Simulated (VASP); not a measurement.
# TaSi2 (P6_222) in VASP: notebook

Runs on TaSi2. Level: PBEsol. Tasks: single point.

All numbers are computed with VASP 6.6.1; they aren't measurements. Logs are shortened: lines on timing, memory, paths and dates and some standing lists are left out, and cuts for length are marked.

## Step 1: The cell of the first run

It takes space group P6_222 (No. 180, hexagonal). The conventional cell has a = 4.642 Å, b = 4.642 Å, c = 6.556 Å, α = 90.00°, β = 90.00°, γ = 120.00°. Ta (site symmetry 222) has 10 Si at 2.58 to 2.74 Å and 4 Ta at 3.19 Å within 3.4 Å. Si (site symmetry 2) has 9 Si at 2.53 to 3.26 Å and 5 Ta at 2.58 to 2.74 Å within 3.3 Å.

## Step 2: Single point, PBEsol (strain -0.025 along x and y, +0.000 along z)

Contents of INCAR:

```
SYSTEM = TaSi2
ALGO = Normal
EDIFF = 1E-6
ENCUT = 520
GGA = PS
ISIF = 2
ISMEAR = 0
LASPH = .True.
LCHARG = .True.
LELF = .True.
LREAL = .False.
LVHAR = .True.
LWAVE = .False.
NBANDS = 38
NELM = 100
PREC = Accurate
SIGMA = 0.15
```

Contents of KPOINTS:

```
k-points
0
Gamma
  12 12 6
  0 0 0
```

Contents of POSCAR:

```
TaSi2
1.0
    4.6418380436      0.0000000000      0.0000000000
   -2.3209190218      4.0199496660      0.0000000000
    0.0000000000      0.0000000000      6.5557841497
Ta Si
3 6
Direct
    0.5000000000      0.0000000000      0.5000000000
    0.5000000000      0.5000000000      0.8333333333
    0.0000000000      0.5000000000      0.1666666667
    0.1592675430      0.3185350860      0.5000000000
    0.8407324570      0.1592675430      0.8333333333
    0.6814649140      0.8407324570      0.1666666667
    0.8407324570      0.6814649140      0.5000000000
    0.1592675430      0.8407324570      0.8333333333
    0.3185350860      0.1592675430      0.1666666667
```

Potentials or basis: VASP PAW PBE potentials, release 64 (Ta_pv, Si).

The run is started by

```bash
$ cat potpaw_PBE.64/Ta_pv/POTCAR potpaw_PBE.64/Si/POTCAR > POTCAR
$ mpirun -np 1 vasp_std > vasp.out
```

OUTCAR:

```text
SYSTEM = TaSi2
   EDIFF = 1E-6
   ENCUT = 520
   GGA = PS
   ISIF = 2
   ISMEAR = 0
   LASPH = .True.
   LREAL = .False.
   NELM = 100
   PREC = Accurate

 ion  position               nearest neighbor table
   1  0.500  0.000  0.500-   5 2.58   6 2.58   8 2.58   9 2.58   7 2.65   4 2.65   4 2.65   7 2.65
                             4 2.74   7 2.74   2 3.19   2 3.19   3 3.19   3 3.19
   2  0.500  0.500  0.833-   4 2.58   7 2.58   6 2.58   9 2.58   5 2.65   8 2.65   8 2.65   5 2.65
                             8 2.74   5 2.74   1 3.19   1 3.19   3 3.19   3 3.19
   3  0.000  0.500  0.167-   4 2.58   7 2.58   5 2.58   8 2.58   9 2.65   6 2.65   9 2.65   6 2.65
                             6 2.74   9 2.74   1 3.19   1 3.19   2 3.19   2 3.19
   4  0.159  0.319  0.500-   5 2.53   9 2.53   7 2.56   3 2.58   2 2.58   1 2.65   1 2.65   1 2.74
                             7 2.74   7 2.74   8 3.11   6 3.11
   5  0.841  0.159  0.833-   4 2.53   6 2.53   8 2.56   1 2.58   3 2.58   2 2.65   2 2.65   2 2.74
                             8 2.74   8 2.74   7 3.11   9 3.11
   6  0.681  0.841  0.167-   7 2.53   5 2.53   9 2.56   1 2.58   2 2.58   3 2.65   3 2.65   3 2.74
                             9 2.74   9 2.74   4 3.11   8 3.11
   7  0.841  0.681  0.500-   6 2.53   8 2.53   4 2.56   2 2.58   3 2.58   1 2.65   1 2.65   1 2.74
                             4 2.74   4 2.74   5 3.11   9 3.11
   8  0.159  0.841  0.833-   7 2.53   9 2.53   5 2.56   1 2.58   3 2.58   2 2.65   2 2.65   2 2.74
                             5 2.74   5 2.74   4 3.11   6 3.11
   9  0.319  0.159  0.167-   4 2.53   8 2.53   6 2.56   1 2.58   2 2.58   3 2.65   3 2.65   3 2.74
                             6 2.74   6 2.74   7 3.11   5 3.11

  LATTYP: Found a hexagonal cell.
 ALAT       =     4.6418380436
 C/A-ratio  =     1.4123250506

  Lattice vectors:

 A1 = (   4.6418380436,   0.0000000000,   0.0000000000)
 A2 = (  -2.3209190218,   4.0199496660,   0.0000000000)
 A3 = (   0.0000000000,   0.0000000000,   6.5557841497)

Analysis of symmetry for initial positions (statically):
=====================================================================
 Subroutine PRICEL returns:
 Original cell was already a primitive cell.

 Routine SETGRP: Setting up the symmetry group for a
 hexagonal supercell.

 Subroutine GETGRP returns: Found 12 space group operations
 (whereof  4 operations were pure point group operations)
 out of a pool of 24 trial point group operations.

The static configuration has the point symmetry D_2 .
 The point group associated with its full space group is D_6 .

Analysis of symmetry for dynamics (positions and initial velocities):
=====================================================================
 Subroutine PRICEL returns:
 Original cell was already a primitive cell.

 Routine SETGRP: Setting up the symmetry group for a
 hexagonal supercell.

 Subroutine GETGRP returns: Found 12 space group operations
 (whereof  4 operations were pure point group operations)
 out of a pool of 24 trial point group operations.

The dynamic configuration has the point symmetry D_2 .
 The point group associated with its full space group is D_6 .

 Subroutine INISYM returns: Found 12 space group operations
 (whereof  4 operations are pure point group operations),
 and found     1 'primitive' translations

----------------------------------------------------------------------------------------

                                     Primitive cell

  volume of cell :     122.3306

  direct lattice vectors                    reciprocal lattice vectors
     4.641838044  0.000000000  0.000000000     0.215431902  0.124379667  0.000000000
    -2.320919022  4.019949666  0.000000000     0.000000000  0.248759334  0.000000000
     0.000000000  0.000000000  6.555784150     0.000000000  0.000000000  0.152537054

  length of vectors
     4.641838044  4.641838044  6.555784150     0.248759334  0.248759334  0.152537054

  position of ions in fractional coordinates (direct lattice)
     0.500000000  0.000000000  0.500000000
[... 58 lines left out ...]

 k-point     1 :       0.0000    0.0000    0.0000
  band No.  band energies     occupation
      1     -24.1962      2.00000
      2     -24.1962      2.00000
      3     -24.1627      2.00000
      4     -24.0966      2.00000
      5     -24.0966      2.00000
      6     -23.9884      2.00000
[... 30 lines left out ...]
     37      14.2383      0.00000
     38      14.2747      0.00000

 k-point     2 :       0.0833   -0.0000    0.0000
  band No.  band energies     occupation
      1     -24.2054      2.00000
      2     -24.1975      2.00000
      3     -24.1541      2.00000
      4     -24.0981      2.00000
      5     -24.0961      2.00000
      6     -23.9900      2.00000
[... 30 lines left out ...]
     37      14.0943      0.00000
     38      14.1567      0.00000

 k-point     3 :       0.1667    0.0000    0.0000
  band No.  band energies     occupation
      1     -24.2212      2.00000
      2     -24.2009      2.00000
      3     -24.1405      2.00000
      4     -24.1019      2.00000
      5     -24.0944      2.00000
      6     -23.9927      2.00000
[... 30 lines left out ...]
     37      14.0725      0.00000
     38      14.1296      0.00000

 k-point     4 :       0.2500    0.0000    0.0000
  band No.  band energies     occupation
      1     -24.2358      2.00000
      2     -24.2053      2.00000
      3     -24.1304      2.00000
      4     -24.1071      2.00000
      5     -24.0909      2.00000
      6     -23.9941      2.00000
[... 30 lines left out ...]
     37      13.8762      0.00000
     38      14.4757      0.00000
[... 703 lines left out ...]
      4     -24.1042      2.00000
      5     -24.0932      2.00000
      6     -24.0061      2.00000
[... 30 lines left out ...]
     37      14.0336      0.00000
     38      14.4418      0.00000

 k-point    23 :       0.2500    0.0000    0.1667
  band No.  band energies     occupation
      1     -24.2384      2.00000
      2     -24.2046      2.00000
      3     -24.1247      2.00000
      4     -24.1106      2.00000
      5     -24.0850      2.00000
      6     -24.0091      2.00000
[... 30 lines left out ...]
     37      14.2072      0.00000
     38      14.3475      0.00000

 k-point    24 :       0.3333   -0.0000    0.1667
  band No.  band energies     occupation
      1     -24.2436      2.00000
      2     -24.2144      2.00000
      3     -24.1246      2.00000
      4     -24.1163      2.00000
      5     -24.0769      2.00000
      6     -24.0102      2.00000
[... 30 lines left out ...]
     37      14.3491      0.00000
     38      14.5926      0.00000

 [... further k-points ...]
[... 5 lines left out ...]
  --------------------------------------------------------------------------------------
  -------------------------------------------------------------------------------------
  Total       10.4419780     10.4419780      4.5483885      0.0000000      0.0000000      0.0000000
  in kB      136.7596913    136.7596913     59.5707258      0.0000000      0.0000000      0.0000000
  external PRESSURE =     111.0300361 kB  Pullay stress =       0.0000000 kB

 VOLUME and BASIS-vectors are now :
 -----------------------------------------------------------------------------
  energy-cutoff  :      520.00
  volume of cell :      122.33
      direct lattice vectors                 reciprocal lattice vectors
     4.641838044  0.000000000  0.000000000     0.215431902  0.124379667  0.000000000
    -2.320919022  4.019949666  0.000000000     0.000000000  0.248759334  0.000000000
     0.000000000  0.000000000  6.555784150     0.000000000  0.000000000  0.152537054

 POSITION                                       TOTAL-FORCE (eV/Angst)
 -----------------------------------------------------------------------------------
      2.32092      0.00000      3.27789         0.000000      0.000000     -0.000000
      1.16046      2.00997      5.46315         0.000000     -0.000000      0.000000
     -1.16046      2.00997      1.09263         0.000000      0.000000      0.000000
      0.00000      1.28050      3.27789         0.000000      0.114609     -0.000000
      3.53290      0.64025      5.46315        -0.099254      0.057304     -0.000000
      1.21198      3.37970      1.09263        -0.099254     -0.057304     -0.000000
      2.32092      2.73945      3.27789         0.000000     -0.114609     -0.000000
     -1.21198      3.37970      5.46315         0.099254     -0.057304     -0.000000
      1.10894      0.64025      1.09263         0.099254      0.057304     -0.000000
 -----------------------------------------------------------------------------------
    total drift:                               -0.000000      0.000000      0.000000

  FREE ENERGIE OF THE ION-ELECTRON SYSTEM (eV)
  ---------------------------------------------------
  free  energy   TOTEN  =       -77.1006565063 eV

  energy  without entropy=      -77.0578568403  energy(sigma->0) =      -77.07925667
```

Run time: 14 min. Hardware: 1 thread of Intel Xeon 8259CL, shared host; peak memory 0.39 GiB.

Results:

```
Free energy            : -77.1007 eV
Pressure               : 11.1 GPa
Largest force          : 0.115 eV/Å
Band gap on the k mesh : zero (an odd number of electrons rules out a gap without spin polarisation)
```

Forces in eV/Å, atoms in the order of the input:
```
Ta   0.000  0.000  0.000
Ta   0.000  0.000  0.000
Ta   0.000  0.000  0.000
Si   0.000  0.115  0.000
Si  -0.099  0.057  0.000
Si  -0.099 -0.057  0.000
Si   0.000 -0.115  0.000
Si   0.099 -0.057  0.000
Si   0.099  0.057  0.000
```

Caveat: the cell differs from its parent crystal (strain -0.025 along x and y, +0.000 along z); the stress differs along the axes, from 6 to 14 GPa; the PAW data sets were made with another functional, which shifts forces and pressure a little; spin-orbit coupling is left out, which moves the levels of the heavy elements; an odd number of electrons without spin polarisation forces a metal; a magnetic or distorted state may lie lower.

## Step 3: Single point, PBEsol (strain +0.000 along x and y, -0.025 along z)

Contents of INCAR:

```
SYSTEM = TaSi2
  PREC = Accurate
  ENCUT = 520
  EDIFF = 1E-6
  ISMEAR = 0
  SIGMA = 0.15
  LREAL = .FALSE.
  LASPH = .TRUE.
  NELM = 100
  ALGO = Normal
  ISIF = 2
  LWAVE = .FALSE.
  LCHARG = .TRUE.
  GGA = PS
  LELF = .TRUE.
  LVHAR = .TRUE.
  NBANDS = 38
```

Contents of KPOINTS:

```
regular mesh
0
G
  12 12 6
  0 0 0
```

Edit POSCAR of step 2 so:

```diff
@@ -2,5 +2,5 @@
 1.0
-    4.6418380436      0.0000000000      0.0000000000
-   -2.3209190218      4.0199496660      0.0000000000
-    0.0000000000      0.0000000000      6.5557841497
+    4.7608595319      0.0000000000      0.0000000000
+   -2.3804297659      4.1230252985      0.0000000000
+    0.0000000000      0.0000000000      6.3918895460
 Ta Si
```

Potentials or basis: VASP PAW PBE potentials, release 64 (Ta_pv, Si).

The run is started by

```bash
$ cat potpaw_PBE.64/Ta_pv/POTCAR potpaw_PBE.64/Si/POTCAR > POTCAR
$ mpirun -np 1 vasp_std > vasp.out
```

Wall time 12 min (1 thread of Intel Xeon 8259CL, shared host); peak memory 0.39 GiB.

Results (log left out):

| Quantity | Value |
| --- | --- |
| Free energy | -77.2269 eV |
| Pressure | 6.5 GPa |
| Largest force | 0.090 eV/Å |
| Band gap on the k mesh | zero (an odd number of electrons rules out a gap without spin polarisation) |

Forces in eV/Å, atoms in the order of the input:
```
Ta   0.000  0.000  0.000
Ta   0.000  0.000  0.000
Ta   0.000  0.000  0.000
Si   0.000 -0.090  0.000
Si   0.078 -0.045  0.000
Si   0.078  0.045  0.000
Si   0.000  0.090  0.000
Si  -0.078  0.045  0.000
Si  -0.078 -0.045  0.000
```

Stress tensor (GPa, compression positive):
```
 2.95  0.00  0.00
 0.00  2.95  0.00
 0.00  0.00 13.67
```

Levels at points of the mesh, in eV from the Fermi level:
```csv
k point,band 27,band 28,band 29,band 30,band 31,band 32
"(0.00, 0.00, 0.00)",-2.34,-2.34,-1.57,0.78,2.98,2.98
"(0.50, 0.00, 0.00)",-0.75,-0.07,-0.07,0.86,1.34,1.47
"(0.00, 0.00, 0.50)",-1.91,-1.91,1.34,1.34,2.90,2.90
"(0.50, 0.00, 0.50)",-1.77,-0.75,-0.42,1.56,2.00,2.57
```

Caveat: the cell differs from its parent crystal (strain +0.000 along x and y, -0.025 along z); the stress differs along the axes, from 3 to 14 GPa; the PAW data sets were made with another functional, which shifts forces and pressure a little; spin-orbit coupling is left out, which moves the levels of the heavy elements; an odd number of electrons without spin polarisation forces a metal; a magnetic or distorted state may lie lower.

## Step 4: Single point, PBEsol (strain -0.025 along x and y, +0.025 along z)

Contents of INCAR:

```
SYSTEM = TaSi2
ALGO = Normal
EDIFF = 1E-6
ENCUT = 520
GGA = PS
ISIF = 2
ISMEAR = 0
LASPH = .TRUE.
LCHARG = .FALSE.
LREAL = .FALSE.
LWAVE = .FALSE.
NBANDS = 38
NELM = 60
PREC = Accurate
SIGMA = 0.15
```

Contents of KPOINTS:

```
k-points
0
G
  12 12 6
  0 0 0
```

Edit POSCAR of step 3 so:

```diff
@@ -2,5 +2,5 @@
 1.0
-    4.7608595319      0.0000000000      0.0000000000
-   -2.3804297659      4.1230252985      0.0000000000
-    0.0000000000      0.0000000000      6.3918895460
+    4.6418380436      0.0000000000      0.0000000000
+   -2.3209190218      4.0199496660      0.0000000000
+    0.0000000000      0.0000000000      6.7196787534
 Ta Si
```

The run is started by

```bash
$ cat potpaw_PBE.64/Ta_pv/POTCAR potpaw_PBE.64/Si/POTCAR > POTCAR
$ mpirun -np 1 vasp_std > vasp.out
```

Run time: 13 min. Hardware: 1 thread of Intel Xeon 8259CL, shared host; peak memory 0.39 GiB.

Results (log left out):

| Property | Result |
| --- | --- |
| Free energy | -77.1003 eV |
| Pressure | 5.2 GPa |
| Largest force | 0.198 eV/Å |
| Band gap on the k mesh | zero (an odd number of electrons rules out a gap without spin polarisation) |

Forces on the atoms (eV/Å):
```
Ta   0.000  0.000  0.000
Ta   0.000  0.000  0.000
Ta   0.000  0.000  0.000
Si   0.000  0.198  0.000
Si  -0.171  0.099  0.000
Si  -0.171 -0.099  0.000
Si   0.000 -0.198  0.000
Si   0.171 -0.099  0.000
Si   0.171  0.099  0.000
```

Stress tensor (GPa, compression positive):
```
10.62  0.00  0.00
 0.00 10.62  0.00
 0.00  0.00 -5.58
```

Levels at points of the mesh, in eV from the Fermi level:
| k point | band 26 | band 27 | band 28 | band 29 | band 30 | band 31 |
| --- | --- | --- | --- | --- | --- | --- |
| (0.00, 0.00, 0.00) | -2.11 | -2.11 | -2.11 | -1.27 | 0.54 | 3.12 |
| (0.50, 0.00, 0.00) | -1.04 | -0.95 | -0.27 | -0.13 | 0.87 | 1.28 |
| (0.00, 0.00, 0.50) | -1.70 | -1.49 | -1.49 | 0.67 | 0.67 | 2.74 |
| (0.50, 0.00, 0.50) | -2.00 | -1.99 | -0.70 | 0.10 | 1.52 | 2.16 |

Caveat: the cell differs from its parent crystal (strain -0.025 along x and y, +0.025 along z); the stress differs along the axes, from -6 to 11 GPa; the PAW data sets were made with another functional, which shifts forces and pressure a little; spin-orbit coupling is left out, which moves the levels of the heavy elements; an odd number of electrons without spin polarisation forces a metal; a magnetic or distorted state may lie lower.

## Step 5: Single point, PBEsol (strain -0.025 along x and y, +0.050 along z)

Contents of INCAR:

```
PREC     = Accurate       # precision mode
ENCUT    = 520            # plane-wave cutoff, eV
EDIFF    = 1E-7           # SCF threshold, eV
ISMEAR   = 0              # smearing method
SIGMA    = 0.15           # smearing width, eV
LREAL    = False          # projectors in reciprocal space
LASPH    = True           # aspherical terms in the spheres
NELM     = 60             # most SCF steps
ALGO     = Normal         # electronic algorithm
ISIF     = 2              # what is computed and relaxed
LWAVE    = False          # write WAVECAR
LCHARG   = False          # write CHGCAR
GGA      = PS             # functional
NBANDS   = 38             # bands
```

Contents of KPOINTS:

```
Automatic mesh
0
Gamma
  12 12 6
```

Edit POSCAR of step 4 so:

```diff
@@ -4,3 +4,3 @@
    -2.3209190218      4.0199496660      0.0000000000
-    0.0000000000      0.0000000000      6.7196787534
+    0.0000000000      0.0000000000      6.8835733572
 Ta Si
```

The run is started by

```bash
$ cat potpaw_PBE.64/Ta_pv/POTCAR potpaw_PBE.64/Si/POTCAR > POTCAR
$ mpirun -np 1 vasp_std > vasp.out
```

Run time: 15 min. Hardware: 1 thread of Intel Xeon 8259CL, shared host; peak memory 0.4 GiB.

Results (log left out):

* Free energy: -76.9041 eV
* Pressure: 0.4 GPa
* Largest force: 0.255 eV/Å
* Band gap on the k mesh: zero (an odd number of electrons rules out a gap without spin polarisation)

Forces on the atoms (eV/Å):
```
Ta   0.000  0.000  0.000
Ta   0.000  0.000  0.000
Ta   0.000  0.000  0.000
Si   0.000  0.255  0.000
Si  -0.221  0.127  0.000
Si  -0.221 -0.127  0.000
Si   0.000 -0.255  0.000
Si   0.221 -0.127  0.000
Si   0.221  0.127  0.000
```

Stress tensor (GPa, compression positive):
```
  7.97   0.00   0.00
  0.00   7.97   0.00
  0.00   0.00 -14.70
```

Levels at points of the mesh, in eV from the Fermi level:
```tsv
k point	band 26	band 27	band 28	band 29	band 30	band 31
(0.00, 0.00, 0.00)	-1.95	-1.95	-1.92	-1.15	0.49	3.07
(0.50, 0.00, 0.00)	-0.96	-0.95	-0.30	-0.26	0.87	1.30
(0.00, 0.00, 0.50)	-1.56	-1.33	-1.33	0.43	0.43	2.59
(0.50, 0.00, 0.50)	-2.00	-1.83	-0.65	0.25	1.36	2.01
```

Caveat: the cell differs from its parent crystal (strain -0.025 along x and y, +0.050 along z); the stress differs along the axes, from -15 to 8 GPa; the PAW data sets were made with another functional, which shifts forces and pressure a little; spin-orbit coupling is left out, which moves the levels of the heavy elements; an odd number of electrons without spin polarisation forces a metal; a magnetic or distorted state may lie lower.

## Step 6: Summary

| cell | gap on the mesh (eV) | pressure (GPa) | largest force (eV/Å) |
| --- | --- | --- | --- |
| a = 4.642, b = 4.642, c = 6.556 Å, angles 90.0, 90.0, 120.0°, 9 atoms | none | 11.1 | 0.11 |
| a = 4.761, b = 4.761, c = 6.392 Å, angles 90.0, 90.0, 120.0°, 9 atoms | none | 6.5 | 0.09 |
| a = 4.642, b = 4.642, c = 6.720 Å, angles 90.0, 90.0, 120.0°, 9 atoms | none | 5.2 | 0.20 |
| a = 4.642, b = 4.642, c = 6.884 Å, angles 90.0, 90.0, 120.0°, 9 atoms | none | 0.4 | 0.25 |

Alike in all rows: task single point; level PBEsol; potentials or basis VASP PAW PBE potentials, release 64 (Ta_pv, Si); no spin polarisation; k mesh 12 × 12 × 6; cutoff (eV) 520; smearing gaussian 0.15 eV.

Caveats: the PAW data sets were made with another functional, which shifts forces and pressure a little; spin-orbit coupling is left out, which moves the levels of the heavy elements; an odd number of electrons without spin polarisation forces a metal; a magnetic or distorted state may lie lower; the stress differs along the axes, from 6 to 14 GPa (at least some runs); the stress differs along the axes, from 3 to 14 GPa (at least some runs); the stress differs along the axes, from -6 to 11 GPa (at least some runs).

Total energies depend on the potentials used, so only differences within one code and one set of settings carry meaning.
